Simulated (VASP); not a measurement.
Set up this calculation in VASP 6.6.1, as the native input.

```
Task                   : single point
Functional             : LDA
Potentials or basis    : VASP PAW LDA potentials, release 64 (Zn, P, Si)
Cutoff                 : 500 eV
k mesh                 : 7 × 7 × 7
Occupations            : fermi-dirac, width 0.05 eV
Spin                   : no spin polarisation
Dipole correction      : no
Further INCAR settings : ALGO = Normal; EDIFF = 1e-06; NBANDS = 36
```

The structure of ZnSiP2 lies in POSCAR:

```
ZnSiP2
1.0
   -2.7220586492      2.7220586492      5.2988547169
    2.7220586492     -2.7220586492      5.2988547169
    2.7220586492      2.7220586492     -5.2988547169
Zn P Si
2 4 2
Direct
    0.7500000000      0.2500000000      0.5000000000
    0.0000000000      0.0000000000      0.0000000000
    0.1423012000      0.6250000000      0.0173012000
    0.6076988000      0.1250000000      0.9826988000
    0.8750000000      0.8576988000      0.4826988000
    0.3750000000      0.3923012000      0.5173012000
    0.2500000000      0.7500000000      0.5000000000
    0.5000000000      0.5000000000      0.0000000000
```

These files were run (other wordings do the same):

INCAR

```
PREC = Accurate ; ENCUT = 500
EDIFF = 1E-6 ; ISMEAR = -1
SIGMA = 0.05 ; LREAL = False
LASPH = True ; NELM = 120
ALGO = Normal ; ISIF = 2
LWAVE = False ; LCHARG = False
GGA = CA ; NBANDS = 36
GGA_COMPAT = False
```

KPOINTS

```
regular mesh
0
Gamma
  7 7 7
```

Potentials or basis: VASP PAW LDA potentials, release 64 (Zn, P, Si).

The run is started by

```console
$ cat potpaw_LDA.64/Zn/POTCAR potpaw_LDA.64/P/POTCAR potpaw_LDA.64/Si/POTCAR > POTCAR
$ mpirun -np 1 vasp_std > vasp.out
```

Results of the run:

```yaml
Pressure: -5.8 GPa
Largest_force: 0.105 eV/Å
Band_gap_on_the_k_mesh: 1.27 eV
```

Caveat: the cell stands under tension; an odd mesh through Γ misses points on the zone boundary, where band edges can lie.

Wall time 3.1 min on 1 thread of Intel(R) Xeon(R) Platinum 8259CL CPU @ 2.50GHz (Skylake/Cascade Lake), with other jobs on the host, peak memory 0.37 GiB.
